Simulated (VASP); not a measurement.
Set up this calculation in VASP 6.6.1, as the native input.

```
Task                   : single point
Functional             : PBE
Potentials or basis    : VASP PAW PBE potentials, release 64 (Co, Ti_sv)
Cutoff                 : 600 eV
k mesh                 : 7 × 7 × 7
Occupations            : fermi-dirac, width 0.05 eV
Spin                   : collinear spin, ferromagnetic start
Starting moments       : [0.8, 0.0] μB
Dipole correction      : no
Further INCAR settings : ALGO = Normal; EDIFF = 1e-06; NBANDS = 22
```

The structure of TiCo lies in POSCAR:

```
TiCo
1.0
    2.9967450000      0.0158840000     -0.0227320000
    0.0158840000      3.0247580000      0.0042830000
   -0.0227320000      0.0042830000      2.9940670000
Co Ti
1 1
Direct
    0.9812120000      0.9927280000      0.0046810000
    0.4808630000      0.4869530000      0.5167210000
```

The input as run:

INCAR

```
SYSTEM = TiCo
ALGO = Normal
EDIFF = 1E-6
ENCUT = 600
GGA = PE
GGA_COMPAT = .False.
ISIF = 2
ISMEAR = -1
ISPIN = 2
LASPH = .True.
LCHARG = .True.
LELF = .True.
LMAXMIX = 4
LORBIT = 11
LREAL = .False.
LVHAR = .True.
LWAVE = .False.
MAGMOM = 0.8 0
NBANDS = 22
NELM = 200
PREC = Accurate
SIGMA = 0.05
```

KPOINTS

```
k-points
0
Gamma
  7 7 7
  0 0 0
```

Potentials or basis: VASP PAW PBE potentials, release 64 (Co, Ti_sv).

Command:

```bash
$ cat potpaw_PBE.64/Co/POTCAR potpaw_PBE.64/Ti_sv/POTCAR > POTCAR
$ mpirun -np 1 vasp_std > vasp.out
```

It gave:

```
Pressure                                              : -3.9 GPa
Largest force                                         : 0.190 eV/Å
Net moment                                            : 0.83 μB per cell
Site moments                                          : Co +0.95; Ti -0.06 μB
Valence electrons inside the program's atomic spheres : Co 8.26; Ti 10.26
```

Caveat: the cell stands under tension.

Wall time 3.5 min on 1 thread of Oxide Virtual Turin-like Processor (shared host), peak memory 0.27 GiB.
